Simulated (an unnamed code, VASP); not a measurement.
One calculation of Bi, two programs

File INCAR:

```
SYSTEM = Bi
PREC = Accurate
ENCUT = 520
EDIFF = 1E-6
ISMEAR = 1
SIGMA = 0.3
LREAL = .False.
LASPH = .True.
NELM = 100
ALGO = Normal
ISIF = 2
LWAVE = .False.
LCHARG = .False.
GGA = CA
NBANDS = 22
```

KPOINTS

```
regular mesh
0
Gamma
  9 9 9
  0 0 0
```

The input POSCAR:

```
Bi
1.0
    2.2451514826      1.2962388128      3.8388382945
   -2.2451514826      1.2962388128      3.8388382945
    0.0000000000     -2.5924776257      3.8388382945
Bi
2
Direct
    0.2371145469      0.2371145469      0.2371145469
    0.7628854531      0.7628854531      0.7628854531
```

Input for the unnamed code:

```yaml
crystal:
  lattice:
    - [2.2451514826, 1.2962388128, 3.8388382945]
    - [-2.2451514826, 1.2962388128, 3.8388382945]
    - [0.0, -2.5924776257, 3.8388382945]
  atoms:
    - { symbol: Bi, position: [0.2371145469, 0.2371145469, 0.2371145469] }
    - { symbol: Bi, position: [0.7628854531, 0.7628854531, 0.7628854531] }
hamiltonian:
  xc: lda
  pseudopotentials:
    kind: paw
    paw:
      Bi: "pseudopotentials/Bi.paw"
basis:
  ecutwfc: 420
  fft_grid_basis: typed
kpoints:
  mp_grid: { grid: [9, 9, 9], shift: [0, 0, 0] }
magnetization:
  spin_polarized: false
scf:
  occupations: { method: methfessel_paxton, width: 0.3 }
  lower_state_search: "off"
output:
  stress: true
```

Alike in both runs: task single point; functional LDA; k mesh 9 × 9 × 9; occupations methfessel-paxton of order 1, width 0.3 eV; no spin polarisation.

|  | VASP | unnamed code |
| --- | --- | --- |
| version | VASP 6.6.1 | unnamed code |
| potentials or method | VASP PAW LDA potentials, release 64 (Bi_d), cutoff 520 eV | plane waves (420 eV) with PAW, scalar-relativistic |
| valence electrons in the cell | 30 | 30 |

The unnamed code gave:

| Property | Result |
| --- | --- |
| pressure (GPa) | 0.0 |
| traceless stress, the component that is largest in VASP (GPa) | -0.06 |

Which values does VASP return?

Pressure (GPa): 0.1; traceless stress, the component that is largest in VASP (GPa): -0.08.

LDA's correlation is that of Perdew and Zunger in VASP and of Perdew and Wang (1992) in the unnamed code.

Neither program's run includes spin-orbit coupling.

How long it took:

- unnamed code: 4.9 s of wall time on 2 threads of an Arm Neoverse N1, started by `dft run input.yaml --threads 2 --pin off --max-ram 5120MiB --backend cpu --events-out ev --progress --plain --runs-dir out`.

Each run was timed once on a host shared with other jobs, which can slow it. A time includes anything else that the run computed. The unnamed code was a development build.
